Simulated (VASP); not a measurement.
Input of a VASP 6.6.1 run:

The input INCAR:

```
PREC = Accurate ; ENCUT = 520
EDIFF = 1E-6 ; ISMEAR = 0
SIGMA = 0.05 ; LREAL = False
LASPH = True ; NELM = 80
ALGO = Normal ; ISIF = 2
LWAVE = False ; LCHARG = True
GGA = PS ; LELF = True
LVHAR = True ; NELECT = 36.2
NBANDS = 26
```

Contents of KPOINTS:

```
regular mesh
0
Gamma
  9 9 4
```

File POSCAR:

```
CdS
1.0
    4.1500000000      0.0000000000      0.0000000000
   -2.0750000000      3.5940054257      0.0000000000
    0.0000000000      0.0000000000      6.7370000000
Cd S
2 2
Direct
    0.3333333333      0.6666666667      0.0000000000
    0.6666666667      0.3333333333      0.5000000000
    0.3333333333      0.6666666667      0.3750000000
    0.6666666667      0.3333333333      0.8750000000
```

Potentials or basis: VASP PAW PBE potentials, release 64 (Cd, S).

Command:

```bash
$ cat potpaw_PBE.64/Cd/POTCAR potpaw_PBE.64/S/POTCAR > POTCAR
$ mpirun -np 1 vasp_std > vasp.out
```

Predict the largest force.

0.065 eV/Å.

Forces on the atoms (eV/Å):
```
Cd   0.000  0.000 -0.065
Cd   0.000  0.000 -0.065
S    0.000  0.000  0.065
S    0.000  0.000  0.065
```

Caveat: the cell carries a net charge on a neutralising background, which shifts energy and pressure; the PAW data sets were made with another functional, which shifts forces and pressure a little.

Run time: the PBEsol single point behind this (4 atoms in its input) needed 43 s of wall time on one MPI rank of Intel Xeon 6975P-C (Granite Rapids). The host was shared, so the time is rough.
